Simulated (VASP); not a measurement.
# TiMoSe3 (P4mm) in VASP: single point with PBE

Aim: the single point of TiMoSe3 with PBE.

Everything below comes from runs of VASP 6.6.1. Logs are shortened: lines on timing, memory, paths and dates and some standing lists are left out, and cuts for length are marked.

## Step 1: The cell of the first run

The structure is tetragonal, space group P4mm (No. 99). Conventional cell: a = 4.909 Å, b = 4.909 Å, c = 4.838 Å, α = 90.00°, β = 90.00°, γ = 90.00°. Within 2.6 Å of Ti (site symmetry 4mm) lie 1 Mo at 1.99 Å. Mo (site symmetry 4mm) has 1 Ti at 1.99 Å and 4 Se at 2.62 Å within 2.7 Å. Within 3.5 Å of Se (site symmetry 2mm) lie 2 Mo at 2.62 Å and 6 Se at 2.71 to 3.47 Å and 2 Ti at 3.13 Å. Within 3.6 Å of Se (site symmetry 4mm) lie 4 Se at 2.71 Å and 4 Ti at 3.56 Å.

The cell was generated, and may not be a known phase.

## Step 2: Single point, PBE, collinear spin

INCAR reads:

```
PREC = Accurate ; ENCUT = 500
EDIFF = 1E-6 ; ISMEAR = 0
SIGMA = 0.15 ; LREAL = F
LASPH = T ; NELM = 200
ALGO = Normal ; ISIF = 2
LWAVE = F ; LCHARG = T
ISPIN = 2 ; MAGMOM = 1 1 0 0 0
LORBIT = 11 ; LMAXMIX = 4
GGA = PE ; LELF = T
LVHAR = T ; NBANDS = 34
GGA_COMPAT = F
```

KPOINTS reads:

```
Automatic mesh
0
Gamma
  3 3 2
```

POSCAR reads:

```
TiMoSe3
1.0
    4.9094389362      0.0000000000      0.0000000000
    0.0000000000      4.9094389362      0.0000000000
    0.0000000000      0.0000000000      4.8378349372
Ti Mo Se
1 1 3
Direct
    0.0000000000      0.0000000000      0.2768288023
    0.0000000000      0.0000000000      0.8649671259
    0.0000000000      0.5000000000      0.6782216023
    0.5000000000      0.0000000000      0.6782216023
    0.5000000000      0.5000000000      0.4384499772
```

Potentials or basis: VASP PAW PBE potentials, release 64 (Ti_sv, Mo_sv, Se).

On the command line:

```sh
$ cat potpaw_PBE.64/Ti_sv/POTCAR potpaw_PBE.64/Mo_sv/POTCAR potpaw_PBE.64/Se/POTCAR > POTCAR
$ mpirun -np 1 vasp_std > vasp.out
```

OUTCAR:

```text
PREC = Accurate
   ENCUT = 500
   EDIFF = 1E-6
   ISMEAR = 0
   LREAL = F
   LASPH = T
   NELM = 200
   ISIF = 2
   ISPIN = 2
   LORBIT = 11
   GGA = PE

 ion  position               nearest neighbor table
   1  0.000  0.000  0.277-   2 1.99   2 2.85
   2  0.000  0.000  0.865-   1 1.99   3 2.62   4 2.62   3 2.62   4 2.62   1 2.85
   3  0.000  0.500  0.678-   2 2.62   2 2.62   5 2.71   5 2.71
   4  0.500  0.000  0.678-   2 2.62   2 2.62   5 2.71   5 2.71
   5  0.500  0.500  0.438-   3 2.71   4 2.71   4 2.71   3 2.71

  LATTYP: Found a simple tetragonal cell.
 ALAT       =     4.9094389362
 C/A-ratio  =     0.9854150342

  Lattice vectors:

 A1 = (   4.9094389362,   0.0000000000,   0.0000000000)
 A2 = (   0.0000000000,   4.9094389362,   0.0000000000)
 A3 = (   0.0000000000,   0.0000000000,   4.8378349372)

Analysis of symmetry for initial positions (statically):
=====================================================================
 Subroutine PRICEL returns:
 Original cell was already a primitive cell.

 Routine SETGRP: Setting up the symmetry group for a
 simple tetragonal supercell.

 Subroutine GETGRP returns: Found  8 space group operations
 (whereof  8 operations were pure point group operations)
 out of a pool of 16 trial point group operations.

The static configuration has the point symmetry C_4v.

Analysis of symmetry for dynamics (positions and initial velocities):
=====================================================================
 Subroutine PRICEL returns:
 Original cell was already a primitive cell.

 Routine SETGRP: Setting up the symmetry group for a
 simple tetragonal supercell.

 Subroutine GETGRP returns: Found  8 space group operations
 (whereof  8 operations were pure point group operations)
 out of a pool of 16 trial point group operations.

The dynamic configuration has the point symmetry C_4v.

Analysis of structural, dynamic, and magnetic symmetry:
=====================================================================
 Subroutine PRICEL returns:
 Original cell was already a primitive cell.

 Routine SETGRP: Setting up the symmetry group for a
 simple tetragonal supercell.

 Subroutine GETGRP returns: Found  8 space group operations
 (whereof  8 operations were pure point group operations)
 out of a pool of 16 trial point group operations.

The overall configuration has the point symmetry C_4v.

 Subroutine INISYM returns: Found  8 space group operations
 (whereof  8 operations are pure point group operations),
 and found     1 'primitive' translations

----------------------------------------------------------------------------------------

                                     Primitive cell

  volume of cell :     116.6044

  direct lattice vectors                    reciprocal lattice vectors
     4.909438936  0.000000000  0.000000000     0.203689263  0.000000000  0.000000000
     0.000000000  4.909438936  0.000000000     0.000000000  0.203689263  0.000000000
     0.000000000  0.000000000  4.837834937     0.000000000  0.000000000  0.206704035

  length of vectors
     4.909438936  4.909438936  4.837834937     0.203689263  0.203689263  0.206704035

  position of ions in fractional coordinates (direct lattice)
     0.000000000  0.000000000  0.276828802
     0.000000000  0.000000000  0.864967126
     0.000000000  0.500000000  0.678221602
     0.500000000  0.000000000  0.678221602
     0.500000000  0.500000000  0.438449977

  ion indices of the primitive-cell ions
   primitive index   ion index
                 1           1
                 2           2
                 3           3
                 4           4
                 5           5

----------------------------------------------------------------------------------------

 KPOINTS: Automatic mesh

Automatic generation of k-mesh.
 Grid dimensions read from file:
 generate k-points for:    3    3    2

 Generating k-lattice:

  Cartesian coordinates                     Fractional coordinates (reciprocal lattice)
     0.067896421  0.000000000  0.000000000     0.333333333  0.000000000  0.000000000
     0.000000000  0.067896421  0.000000000     0.000000000  0.333333333  0.000000000
     0.000000000  0.000000000  0.103352017     0.000000000  0.000000000  0.500000000

  Length of vectors
     0.067896421  0.067896421  0.103352017

  Shift w.r.t. Gamma in fractional coordinates (k-lattice)
     0.000000000  0.000000000  0.000000000

 Subroutine IBZKPT returns following result:
 ===========================================

 Found      6 irreducible k-points:

 Following reciprocal coordinates:
            Coordinates               Weight
  0.000000  0.000000  0.000000      1.000000
  0.333333  0.000000  0.000000      4.000000
  0.333333  0.333333  0.000000      4.000000
  0.000000  0.000000  0.500000      1.000000
  0.333333  0.000000  0.500000      4.000000
  0.333333  0.333333  0.500000      4.000000
   k-points           NKPTS =      6   k-points in BZ     NKDIM =      6   number of bands    NBANDS=     34
   number of dos      NEDOS =    301   number of ions     NIONS =      5
   total plane-waves  NPLWV =  46656
   dimension x,y,z NGX =    36 NGY =   36 NGZ =   36
   dimension x,y,z NGXF=    72 NGYF=   72 NGZF=   72
   ions per type =               1   1   3
   NGX,Y,Z   is equivalent  to a cutoff of  12.19, 12.19, 12.37 a.u.
   NGXF,Y,Z  is equivalent  to a cutoff of  24.38, 24.38, 24.74 a.u.
 SYSTEM =  unknown system
   PREC   = accura    normal or accurate (medium, high low for compatibility)
   ISTART =      0    job   : 0-new  1-cont  2-samecut
   ICHARG =      2    charge: 1-file 2-atom 10-const
   ISPIN  =      2    spin polarized calculation?
   LNONCOLLINEAR =      F non collinear calculations
   LSORBIT =      F    spin-orbit coupling
   LASPH  =      T    aspherical Exc in radial PAW
   ENCUT  =  500.0 eV  36.75 Ry    6.06 a.u.   8.95  8.95  8.82*2*pi/ulx,y,z
   NELM   =    200;   NELMIN=  2; NELMDL= -5     # of ELM steps
   EDIFF  = 0.1E-05   stopping-criterion for ELM
   LREAL  =      F    real-space projection
   EDIFFG = 0.1E-04   stopping-criterion for IOM
   NSW    =      0    number of steps for IOM
   IBRION =     -1    ionic relax: 0-MD 1-quasi-New 2-CG
   NFREE  =      0    steps in history (QN), initial steepest desc. (CG)
   ISIF   =      2    stress and relaxation
   ISYM   =      2    0-nonsym 1-usesym 2-fastsym
   POTIM  = 0.5000    time-step for ionic-motion
   TEBEG  =    0.0;   TEEND  =   0.0 temperature during run
   PSTRESS=    0.0 pullay stress
   NELECT =      44.0000    total number of electrons
   NUPDOWN=      -1.0000    fix difference up-down
   EMIN   =  10.00;   EMAX   =-10.00  energy-range for DOS
   EFERMI =   0.00;   METHOD = LEGACY
   ISMEAR =     0;   SIGMA  =   0.15  broadening in eV -4-tet -1-fermi 0-gaus
   EFERMI_NEDOS =   21; number of points for ismear=-14 and -15
   IALGO  =     38    algorithm
   IMIX   =      4    mixing-type and parameters
     AMIX     =   0.40;   BMIX     =  1.00
     AMIX_MAG =   1.60;   BMIX_MAG =  1.00
  volume/ion in A,a.u.               =      23.32       157.38
  Fermi-wavevector in a.u.,A,eV,Ry     =   1.183007  2.235560 19.041442  1.399507
  Thomas-Fermi vector in A             =   2.319250
   LORBIT       =     11    0 simple, 1 ext, 2 COOP (PROOUT), +10 PAW based schemes
   GGA     = PE    functional components
   LHFCALC =     F    Hartree Fock is set to
   AEXX    =    0.0000 exact exchange contribution
   IVDW    =     0    specifies the selected vdW correction
   LEPSILON=     F    determine dielectric tensor
   LRPA    =     F    only Hartree local field effects (RPA)
 spin polarized calculation
 Gauss-broadening in eV      SIGMA  =   0.15
  energy-cutoff  :      500.00
  volume of cell :      116.60
 maximum number of plane-waves:      2978
 NGX is ok and might be reduce to    36

 number of electron      44.0000006 magnetization      -0.0004937

 number of electron      44.0000006 magnetization       0.0001456

 Free energy of the ion-electron system (eV)
  ---------------------------------------------------
  ext. energy  EPLUGINS =         0.00000000
  ---------------------------------------------------
  free energy    TOTEN  =       -27.30090609 eV

  energy without entropy =      -27.26115299  energy(sigma->0) =      -27.28102954

 E-fermi :   5.0975     XC(G=0):  -9.8140

 val. band max:        5.0723585103   @ k =   0.3333   0.0000   0.5000
 cond. band min:       5.4244027005   @ k =   0.0000   0.0000   0.0000
 fundamental gap:      0.3520441902
 Fermi energy:         5.0975080326

 spin component 1

 k-point     1 :       0.0000    0.0000    0.0000
  band No.  band energies     occupation
      1     -55.2175      1.00000
      2     -51.7161      1.00000
      3     -30.7586      1.00000
      4     -29.3583      1.00000
      5     -29.3583      1.00000
      6     -28.1067      1.00000
[... 26 lines left out ...]
     33      11.7685      0.00000
     34      11.8898      0.00000

 k-point     2 :       0.3333    0.0000    0.0000
  band No.  band energies     occupation
      1     -55.2175      1.00000
      2     -51.7161      1.00000
      3     -30.7585      1.00000
      4     -29.3614      1.00000
      5     -29.3582      1.00000
      6     -28.1073      1.00000
[... 26 lines left out ...]
     33      11.5767      0.00000
     34      11.7887      0.00000
[... 109 lines left out ...]
     33      11.3625      0.00000
     34      12.0026      0.00000

 k-point     6 :       0.3333    0.3333    0.5000
  band No.  band energies     occupation
      1     -55.2119      1.00000
      2     -51.7281      1.00000
      3     -30.5430      1.00000
      4     -29.3469      1.00000
      5     -29.3469      1.00000
      6     -28.1254      1.00000
[... 26 lines left out ...]
     33      11.4238      0.00000
     34      12.4150      0.00000
 Fermi energy:         5.0975080326

 spin component 2

 k-point     1 :       0.0000    0.0000    0.0000
  band No.  band energies     occupation
      1     -55.2174      1.00000
      2     -51.7161      1.00000
      3     -30.7585      1.00000
      4     -29.3583      1.00000
      5     -29.3583      1.00000
      6     -28.1067      1.00000
[... 26 lines left out ...]
     33      11.7685      0.00000
     34      11.8898      0.00000

 k-point     2 :       0.3333    0.0000    0.0000
  band No.  band energies     occupation
      1     -55.2174      1.00000
      2     -51.7161      1.00000
      3     -30.7584      1.00000
      4     -29.3614      1.00000
      5     -29.3581      1.00000
      6     -28.1073      1.00000
[... 26 lines left out ...]
     33      11.5767      0.00000
     34      11.7886      0.00000
[... 109 lines left out ...]
     33      11.3625      0.00000
     34      12.0026      0.00000

 k-point     6 :       0.3333    0.3333    0.5000
  band No.  band energies     occupation
      1     -55.2119      1.00000
      2     -51.7281      1.00000
      3     -30.5429      1.00000
      4     -29.3468      1.00000
      5     -29.3468      1.00000
      6     -28.1254      1.00000
[... 26 lines left out ...]
     33      11.4238      0.00000
     34      12.4150      0.00000

------------------------ aborting loop because EDIFF is reached ----------------------------------------

  FORCE on cell =-STRESS in cart. coord.  units (eV):
  Direction    XX          YY          ZZ          XY          YZ          ZX
  --------------------------------------------------------------------------------------
  -------------------------------------------------------------------------------------
  Total        0.0956687      0.0956687      1.3924808      0.0000000      0.0000000      0.0000000
  in kB        1.3145157      1.3145157     19.1330863      0.0000000      0.0000000      0.0000000
  external PRESSURE =       7.2540393 kB  Pullay stress =       0.0000000 kB

 VOLUME and BASIS-vectors are now :
 -----------------------------------------------------------------------------
  energy-cutoff  :      500.00
  volume of cell :      116.60
      direct lattice vectors                 reciprocal lattice vectors
     4.909438936  0.000000000  0.000000000     0.203689263  0.000000000  0.000000000
     0.000000000  4.909438936  0.000000000     0.000000000  0.203689263  0.000000000
     0.000000000  0.000000000  4.837834937     0.000000000  0.000000000  0.206704035

 POSITION                                       TOTAL-FORCE (eV/Angst)
 -----------------------------------------------------------------------------------
      0.00000      0.00000      1.33925        -0.000000      0.000000      0.626985
      0.00000      0.00000      4.18457         0.000000      0.000000     -0.674255
      0.00000      2.45472      3.28112        -0.000000      0.000000      0.061075
      2.45472      0.00000      3.28112        -0.000000      0.000000      0.061075
      2.45472      2.45472      2.12115        -0.000000     -0.000000     -0.074879
 -----------------------------------------------------------------------------------
    total drift:                                0.000000     -0.000000      0.000668

  FREE ENERGIE OF THE ION-ELECTRON SYSTEM (eV)
  ---------------------------------------------------
  free  energy   TOTEN  =       -27.3009060850 eV

  energy  without entropy=      -27.2611529922  energy(sigma->0) =      -27.28102954

 total charge

# of ion       s       p       d       tot
------------------------------------------
    1        2.122   6.058   2.356  10.536
    2        2.235   6.114   4.481  12.830
    3        1.484   2.230   0.062   3.776
    4        1.484   2.230   0.062   3.776
    5        1.532   2.115   0.049   3.696
--------------------------------------------------
tot          8.857  18.747   7.010  34.614

 magnetization (x)

# of ion       s       p       d       tot
------------------------------------------
    1       -0.000   0.000   0.000   0.000
    2        0.000   0.000   0.000   0.000
    3        0.000   0.000   0.000   0.000
    4        0.000   0.000   0.000   0.000
    5       -0.000  -0.000  -0.000  -0.000
--------------------------------------------------
tot          0.000   0.000   0.000   0.000
```

It took 48 s on 1 thread of Intel Xeon 8481C, shared host; peak memory 0.25 GiB.

Results:

```yaml
Free_energy: -27.3009 eV
Pressure: 0.7 GPa
Largest_force: 0.674 eV/Å
Band_gap_on_the_k_mesh: zero (filled and empty bands overlap)
Net_moment: 0.00 μB per cell
Valence_electrons_inside_the_program's_atomic_spheres: Ti 10.54; Mo 12.83; Se 3.78, 3.70 (each value once)
```

Forces in eV/Å, atoms in the order of the input:
```
Ti   0.000  0.000  0.627
Mo   0.000  0.000 -0.674
Se   0.000  0.000  0.061
Se   0.000  0.000  0.061
Se   0.000  0.000 -0.075
```

Caveat: the k points lie up to 0.65 Å⁻¹ apart, too coarse for converged energies and pressures of a metal; atoms lie so close that the PAW spheres overlap strongly, which falsifies energies and pressures.

The gap in the log of VASP goes by the Fermi energy; the results here count the filled bands.